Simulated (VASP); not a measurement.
**ScCu: vibrations by perturbation theory with LDA**

ScCu:

```
Sc Cu
1.0
     3.14924    0.00000    0.00000
     0.00000    3.14924    0.00000
     0.00000    0.00000    3.14924
Sc Cu
1 1
Direct
  0.50000 0.50000 0.50000
  0.00000 0.00000 0.00000
```

```yaml
Program: VASP 6.6.1
Task: vibrations by perturbation theory
Functional: LDA
Potentials_or_basis: VASP PAW LDA potentials, release 64 (Sc_sv, Cu)
Cutoff: 520 eV
k_mesh: 14 × 14 × 14
Occupations: fermi-dirac, width 0.15 eV
Spin: no spin polarisation
Dipole_correction: no
Further_INCAR_settings: ALGO = Normal; EDIFF = 1e-08; IBRION = 8; NSW = 1
```

| Item | Value |
| --- | --- |
| Highest phonon frequency at Γ | 208 cm⁻¹ |

Phonon frequencies in cm⁻¹ (negative: imaginary):
```tsv
q point	frequencies
(0.000, 0.000, 0.000)	-1 -1 -1 208 208 208
```

It took 3.3 min on 1 thread of Intel(R) Xeon(R) Platinum 8559C (Emerald Rapids), on a shared host, peak memory 0.39 GiB.

Caveat: the cell stands under pressure or tension, which shifts response properties.
